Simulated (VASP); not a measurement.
MgCd3O2: single point with PBE

The system is MgCd3O2.

```
Mg Cd O
1.0
     4.80256    0.00000    0.00000
    -2.40128    4.15914    0.00000
     0.00000    0.00000    5.39055
Mg Cd O
1 3 2
Direct
  0.00000 0.00000 0.50000
  0.33333 0.66667 0.00000
  0.66667 0.33333 0.00000
  0.00000 0.00000 0.00000
  0.33333 0.66667 0.50000
  0.66667 0.33333 0.50000
```

The cell was generated, and may not be a known phase.

* Program: VASP 6.6.1
* Task: single point
* Functional: PBE
* Potentials or basis: VASP PAW PBE potentials, release 64 (Mg, Cd, O)
* Cutoff: 600 eV
* k mesh: 4 × 4 × 3
* Occupations: gaussian, width 0.2 eV
* Spin: no spin polarisation

The pressure is 0.1 GPa. The band gap on the k mesh is zero (bands 25 and 26 overlap by 1.50 eV).

Stress tensor (GPa, compression positive):
```
 0.48  0.00  0.00
 0.00  0.48  0.00
 0.00  0.00 -0.74
```

Levels at points of the mesh, in eV from the Fermi level:
| k point | band 21 | band 22 | band 23 | band 24 | band 25 | band 26 | band 27 | band 28 | band 29 | band 30 |
| --- | --- | --- | --- | --- | --- | --- | --- | --- | --- | --- |
| (0.00, 0.00, 0.00) | -1.89 | -0.99 | -0.70 | -0.70 | 1.50 | 1.54 | 3.08 | 3.08 | 3.81 | 3.81 |
| (0.50, 0.00, 0.00) | -1.99 | -1.62 | -1.57 | -0.50 | -0.01 | 0.13 | 1.30 | 1.69 | 5.16 | 5.63 |

Run time: 44 s on 1 thread of Intel(R) Xeon(R) Processor (Emerald Rapids), with other jobs on the host, peak memory 0.27 GiB.

Caveat: the k points lie up to 0.39 Å⁻¹ apart, too coarse for converged energies and pressures of a metal.
